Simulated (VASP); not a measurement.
# Re (Pm-3m) in VASP: further runs, part 3 of 3

VASP 6.6.1. The steps go on from the part before.

## Step 6: Electric field gradients, LDA

INCAR reads:

```
SYSTEM = Re
  PREC = Accurate
  ENCUT = 520
  EDIFF = 1E-8
  ISMEAR = -1
  SIGMA = 0.08
  LREAL = .FALSE.
  LASPH = .TRUE.
  NELM = 120
  ALGO = Normal
  ISIF = 2
  LWAVE = .FALSE.
  LCHARG = .FALSE.
  GGA = CA
  LEFG = .TRUE.
  NBANDS = 10
  GGA_COMPAT = .FALSE.
```

KPOINTS reads:

```
Automatic mesh
0
G
  12 12 12
  0 0 0
```

POSCAR reads:

```
Re
1.0
    2.5803325610      0.0000000000      0.0000000000
    0.0000000000      2.5803325610      0.0000000000
    0.0000000000      0.0000000000      2.5803325610
Re
1
Direct
    0.0000000000      0.0000000000      0.0000000000
```

Potentials or basis: VASP PAW LDA potentials, release 64 (Re).

Launch:

```console
$ cat potpaw_LDA.64/Re/POTCAR > POTCAR
$ mpirun -np 1 vasp_std > vasp.out
```

OUTCAR:

```text
SYSTEM = Re
   PREC = Accurate
   ENCUT = 520
   EDIFF = 1E-8
   ISMEAR = -1
   LREAL = .FALSE.
   LASPH = .TRUE.
   NELM = 120
   ISIF = 2
   GGA = CA

 ion  position               nearest neighbor table
   1  0.000  0.000  0.000-

  LATTYP: Found a simple cubic cell.
 ALAT       =     2.5803325610

  Lattice vectors:

 A1 = (   2.5803325610,   0.0000000000,   0.0000000000)
 A2 = (   0.0000000000,   2.5803325610,   0.0000000000)
 A3 = (   0.0000000000,   0.0000000000,   2.5803325610)

Analysis of symmetry for initial positions (statically):
=====================================================================
 Subroutine PRICEL returns:
 Original cell was already a primitive cell.

 Routine SETGRP: Setting up the symmetry group for a
 simple cubic supercell.

 Subroutine GETGRP returns: Found 48 space group operations
 (whereof 48 operations were pure point group operations)
 out of a pool of 48 trial point group operations.

[... 490 lines left out ...]

 VOLUME and BASIS-vectors are now :
 -----------------------------------------------------------------------------
  energy-cutoff  :      520.00
  volume of cell :       17.18
      direct lattice vectors                 reciprocal lattice vectors
     2.580332561  0.000000000  0.000000000     0.387546945  0.000000000  0.000000000
     0.000000000  2.580332561  0.000000000     0.000000000  0.387546945  0.000000000
     0.000000000  0.000000000  2.580332561     0.000000000  0.000000000  0.387546945

 POSITION                                       TOTAL-FORCE (eV/Angst)
 -----------------------------------------------------------------------------------
      0.00000      0.00000      0.00000         0.000000      0.000000      0.000000
 -----------------------------------------------------------------------------------
    total drift:                               -0.000000      0.000000      0.000000

  FREE ENERGIE OF THE ION-ELECTRON SYSTEM (eV)
  ---------------------------------------------------
  free  energy   TOTEN  =       -12.3246806933 eV

  energy  without entropy=      -12.2963126568  energy(sigma->0) =      -12.31049668

 Electric field gradients (V/A^2)
---------------------------------------------------------------------
 ion       V_xx      V_yy      V_zz      V_xy      V_xz      V_yz
---------------------------------------------------------------------
   1       0.000     0.000    -0.000     0.000    -0.000    -0.000
---------------------------------------------------------------------

 Electric field gradients after diagonalization (V/A^2)
 (convention: |V_zz| > |V_xx| > |V_yy|)
----------------------------------------------------------------------
 ion       V_xx      V_yy      V_zz     asymmetry (V_yy - V_xx)/ V_zz
----------------------------------------------------------------------
   1       0.000    -0.000     0.000      -1.398
----------------------------------------------------------------------

           NMR quadrupolar parameters

 Cq : quadrupolar parameter    Cq=e*Q*V_zz/h
 eta: asymmetry parameters     (V_yy - V_xx)/ V_zz
 Q  : nuclear electric quadrupole moment in mb (millibarn)
----------------------------------------------------------------------
 ion       Cq(MHz)       eta       Q (mb)
----------------------------------------------------------------------
   1       0.000      -1.398       1.000
----------------------------------------------------------------------
```

OSZICAR:

```text
N       E                     dE             d eps       ncg     rms          rms(c)
DAV:   1     0.117123444876E+02    0.11712E+02   -0.32191E+03  2210   0.615E+02
DAV:   2    -0.117069469000E+02   -0.23419E+02   -0.20386E+02  2200   0.132E+02
DAV:   3    -0.128523084957E+02   -0.11454E+01   -0.10794E+01  2674   0.421E+01
DAV:   4    -0.128564719427E+02   -0.41634E-02   -0.41597E-02  2574   0.152E+00
DAV:   5    -0.128564906139E+02   -0.18671E-04   -0.18669E-04  2354   0.641E-02    0.245E+01
DAV:   6    -0.124409103873E+02    0.41558E+00   -0.48921E-01  2678   0.922E+00    0.105E+01
DAV:   7    -0.123293024925E+02    0.11161E+00   -0.27030E-01  2676   0.663E+00    0.475E-01
DAV:   8    -0.123247693049E+02    0.45332E-02   -0.27726E-03  2118   0.402E-01    0.612E-02
DAV:   9    -0.123246746459E+02    0.94659E-04   -0.16184E-04  2452   0.126E-01    0.302E-02
DAV:  10    -0.123246805732E+02   -0.59273E-05   -0.48609E-06  2146   0.197E-02    0.388E-03
DAV:  11    -0.123246806606E+02   -0.87436E-07   -0.63187E-08  2314   0.344E-03    0.323E-03
DAV:  12    -0.123246806935E+02   -0.32848E-07   -0.27068E-08  1992   0.344E-03    0.704E-05
DAV:  13    -0.123246806933E+02    0.13046E-09   -0.55313E-10  1222   0.186E-04
   1 F= -.12324681E+02 E0= -.12310497E+02  d E =-.283680E-01
```

stdout:

```text
POSCAR found type information on POSCAR Re
 POSCAR found :  1 types and       1 ions
 scaLAPACK will be used
 LDA part: xc-table for (Slater(with rela. corr.)+CA(PZ))
 , standard interpolation
 POSCAR, INCAR and KPOINTS ok, starting setup
 FFT: planning ... GRIDC
 FFT: planning ... GRID_SOFT
 FFT: planning ... GRID
 WAVECAR not read
 entering main loop
ion   1
```

Run time: 9.7 s. Hardware: 1 thread of Intel Xeon 8481C, shared host; peak memory 0.13 GiB.

What came out:

```yaml
Free_energy: -12.3247 eV
Pressure: -12.7 GPa
Band_gap_on_the_k_mesh: zero (an odd number of electrons rules out a gap without spin polarisation)
Largest_electric_field_gradient_by_atom: under 0.05 V/Å² on every atom
```

Levels at points of the mesh, in eV from the Fermi level:
```tsv
k point	band 1	band 2	band 3	band 4	band 5	band 6	band 7
(0.00, 0.00, 0.00)	-9.09	-5.27	-5.27	3.47	3.47	3.47	15.32
(0.50, 0.00, 0.00)	-5.73	-4.36	-0.89	-0.11	-0.11	3.85	8.29
(0.50, 0.50, 0.00)	-6.26	-3.80	0.60	0.60	4.75	4.75	6.12
(0.50, 0.50, 0.50)	-4.70	-4.70	-4.70	6.38	6.38	8.06	11.54
```

Caveat: the cell stands under tension; spin-orbit coupling is left out, which moves the levels of the heavy elements.

## Step 7: The runs side by side

```tsv
level	potentials or basis	spin	cutoff (eV)	gap on the mesh (eV)	pressure (GPa)
PBE	VASP PAW PBE potentials, release 64 (Re)	non-collinear, zero start, SOC	520	-	-0.3
PBEsol	VASP PAW PBE potentials, release 64 (Re)	off	520	none	-8.9
r2SCAN	VASP PAW PBE potentials, release 64 (Re)	off	580	none	-5.7
LDA	VASP PAW LDA potentials, release 64 (Re)	off	520	none	-12.7
```

Alike in all rows: task electric field gradients; cell as given; k mesh 12 × 12 × 12; smearing fermi-dirac 0.08 eV.

Caveats: the cell stands under tension (at least some runs); spin-orbit coupling is left out, which moves the levels of the heavy elements (at least some runs); the PAW data sets were made with another functional, which shifts forces and pressure a little (at least some runs).

Total energies depend on the potentials used, so only differences within one code and one set of settings carry meaning.
